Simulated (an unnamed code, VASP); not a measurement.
**C in VASP and in the unnamed code**

```
C
1.0
     0.00000    1.76572    1.76572
     1.76572    0.00000    1.76572
     1.76572    1.76572    0.00000
C
2
Direct
  0.00000 0.00000 0.00000
  0.25000 0.25000 0.25000
```

Alike in both runs: functional LDA; k mesh 12 × 12 × 12; occupations gaussian, width 0.02 eV; no spin polarisation.

The unnamed code relaxed the structure, and its values are those at the end. VASP's run is a single point on that final structure, the one shown.

|  | VASP | unnamed code |
| --- | --- | --- |
| version | VASP 6.6.1 | unnamed code |
| potentials or method | VASP PAW LDA potentials, release 64 (C), cutoff 600 eV | scalar-relativistic, plane waves, PAW |
| valence electrons in the cell | 8 | 8 |

VASP gave:

```
gap on the k mesh at the Fermi level (eV) : 4.20
least direct gap on the mesh (eV)         : 5.63
pressure (GPa)                            : 0.9
```

Problem. What did the unnamed code give for the same quantities?

Solution. gap on the k mesh at the Fermi level (eV): 4.20; least direct gap on the mesh (eV): 5.62; pressure (GPa): 0.0.

LDA's correlation is that of Perdew and Zunger in VASP and of Perdew and Wang (1992) in the unnamed code.

How long it took:

- unnamed code: 0.88 s of wall time on 4 threads of an Intel Xeon Platinum 8488C (Sapphire Rapids), started by `dft run input.yaml --threads 4 --pin off --max-ram 10240MiB --backend cpu --events-out ev --progress --plain --runs-dir out`.

Each run was timed once on a host shared with other jobs, which can slow it. The unnamed code's time covers its whole relaxation, of 4 steps. The unnamed code was a development build.
